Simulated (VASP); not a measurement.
**Ni: single point with BLYP**

Crystal: Ni.

```
Ni
1.0
     4.06147    0.00000    0.00000
    -2.03074    3.51734    0.00000
     0.00000    0.00000    2.44343
Ni
3
Direct
  0.00000 0.00000 0.00000
  0.33333 0.66667 0.50000
  0.66667 0.33333 0.50000
```

```yaml
Program: VASP 6.6.1
Task: single point
Functional: BLYP
Potentials_or_basis: VASP PAW PBE potentials, release 64 (Ni)
Cutoff: 520 eV
k_mesh: 9 × 9 × 13
Occupations: fermi-dirac, width 0.1 eV
Spin: no spin polarisation
Dipole_correction: no
Further_INCAR_settings: ALGO = Normal; EDIFF = 1e-06; NBANDS = 22
```

* Pressure: 0.2 GPa
* Band gap on the k mesh: zero (band 15 reaches 9.11 eV, above the bottom of band 16 at 8.59 eV)

Levels at points of the mesh, in eV from the Fermi level:
```
           k point  band 14  band 15  band 16  band 17  band 18  band 19
(0.00, 0.00, 0.00)    -0.91     0.04     0.04     6.20     6.20     6.23
```

Run time: 35 s on 1 thread of Intel(R) Xeon(R) 6975P-C (Granite Rapids) (shared host), peak memory 0.17 GiB.

Caveat: the PAW data sets were made with another functional, which shifts forces and pressure a little; the run has no spin polarisation. Spin polarisation is off, so any magnetic state and its effect on volume and gap are missing.
